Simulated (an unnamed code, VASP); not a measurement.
**Two plane-wave programs on CuSn3**

The input INCAR:

```
  ALGO = Fast
  EDIFF = 1E-7
  ENCUT = 520
  GGA = PS
  ISIF = 2
  ISMEAR = 0
  LASPH = True
  LCHARG = False
  LREAL = False
  LWAVE = False
  NBANDS = 34
  NELM = 100
  PREC = Accurate
  SIGMA = 0.15
```

File KPOINTS:

```
k-points
0
Gamma
  14 14 14
```

Contents of POSCAR:

```
CuSn3
1.0
   -2.3091160394      2.3091160394      4.2260234635
    2.3091160394     -2.3091160394      4.2260234635
    2.3091160394      2.3091160394     -4.2260234635
Cu Sn
1 3
Direct
    0.0000000000      0.0000000000      0.0000000000
    0.7500000000      0.2500000000      0.5000000000
    0.2500000000      0.7500000000      0.5000000000
    0.4822528198      0.4822528198      0.0000000000
```

Input for the unnamed code:

```yaml
crystal:
  lattice:
    - [-2.3091160394, 2.3091160394, 4.2260234635]
    - [2.3091160394, -2.3091160394, 4.2260234635]
    - [2.3091160394, 2.3091160394, -4.2260234635]
  atoms:
    - { symbol: Cu, position: [0.0, 0.0, 0.0] }
    - { symbol: Sn, position: [0.75, 0.25, 0.5] }
    - { symbol: Sn, position: [0.25, 0.75, 0.5] }
    - { symbol: Sn, position: [0.4822528198, 0.4822528198, 0.0] }
basis:
  ecutwfc: 420
kpoints:
  mp_grid: { grid: [14, 14, 14] }
hamiltonian:
  xc: pbesol
scf:
  occupations: { method: gaussian, width: 0.15 }
output:
  forces: true
  stress: true
  eigenvalues: true
```

Alike in both runs: task single point; functional PBEsol; k mesh 14 × 14 × 14; occupations gaussian, width 0.15 eV; no spin polarisation.

|  | VASP | unnamed code |
| --- | --- | --- |
| version | VASP 6.6.1 | unnamed code |
| potentials or method | VASP PAW PBE potentials, release 64 (Cu, Sn_d) | scalar-relativistic, plane waves, PAW |
| plane-wave cutoff (eV) | 520 | 420 |
| valence electrons in the cell | 53 | 61 |

```csv
,VASP,unnamed code,unnamed code less VASP
gap on the k mesh at the Fermi level (eV),none,none,-
pressure (GPa),0.4,0.4,-0.03
"traceless stress, the component that is largest in VASP (GPa)",-0.20,-0.22,-0.011
rms of the force components (eV/Å),0.301,0.301,-0.0003
```

VASP's potentials were made for PBE, not for PBEsol. Atom by atom the forces differ by 0.000 eV/Å (rms over components). A gap of «none» marks a metal or a gap that the smearing closes. The functional is the same, so the differences come from potentials, cutoffs and numerics. VASP's potentials hold 53 valence electrons a cell and the unnamed code's 61, so a difference there can come from the potentials and not from the codes.

Time and hardware:

|  | unnamed code | VASP |
| --- | --- | --- |
| wall time | 36 s | not given |
| run on | 1 thread | 1 core |
| processor | Intel Xeon 6975P-C (Granite Rapids) | Intel Xeon 6975P-C (Granite Rapids) |
| launch command | `dft run input.yaml --threads 1 --pin off --max-ram 2560MiB --backend cpu --events-out ev --progress --plain --runs-dir out` | `mpirun -np 1 vasp_std > vasp.out` |

Each run was timed once on a shared host, so it is rough. A run may also have computed things that aren't shown. The unnamed code was a development build.
